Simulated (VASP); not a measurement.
Wanted: the native input for a VASP 6.6.1 run.

- Task: single point
- Functional: PBEsol
- Potentials or basis: VASP PAW PBE potentials, release 64 (Mg_sv, O)
- Cutoff: 840 eV
- k mesh: 12 × 12 × 12
- Occupations: gaussian, width 0.05 eV
- Spin: no spin polarisation
- Dipole correction: no
- Further INCAR settings: ALGO = Normal; EDIFF = 1e-06; NBANDS = 18

The structure of MgO2 lies in POSCAR:

```
MgO2
1.0
    1.6448800414      0.9496719347      3.3192799312
   -1.6448800414      0.9496719347      3.3192799312
    0.0000000000     -1.8993438694      3.3192799312
Mg O
1 2
Direct
    0.0000000000      0.0000000000      0.0000000000
    0.4287860000      0.4287860000      0.4287860000
    0.5712140000      0.5712140000      0.5712140000
```

This cell differs from its parent crystal: strain +0.025 along x and y, -0.050 along z.

One way to write it, as run:

INCAR

```
PREC = Accurate
ENCUT = 840
EDIFF = 1E-6
ISMEAR = 0
SIGMA = 0.05
LREAL = False
LASPH = True
NELM = 120
ALGO = Normal
ISIF = 2
LWAVE = False
LCHARG = False
GGA = PS
NBANDS = 18
GGA_COMPAT = False
```

KPOINTS

```
regular mesh
0
Gamma
  12 12 12
```

Potentials or basis: VASP PAW PBE potentials, release 64 (Mg_sv, O).

Run with:

```sh
$ cat potpaw_PBE.64/Mg_sv/POTCAR potpaw_PBE.64/O/POTCAR > POTCAR
$ mpirun -np 1 vasp_std > vasp.out
```

It gave:

The pressure is 0.8 GPa. The largest force is 1.924 eV/Å and the band gap on the k mesh is 2.92 eV (least direct gap 3.13 eV).

Caveat: the cell differs from its parent crystal (strain +0.025 along x and y, -0.050 along z); the stress differs along the axes, from -9 to 21 GPa; the PAW data sets were made with another functional, which shifts forces and pressure a little.

It took 3.8 min on 1 thread of AMD EPYC 7R43 64-Core Processor (Zen 3), with other jobs on the host, peak memory 0.29 GiB.
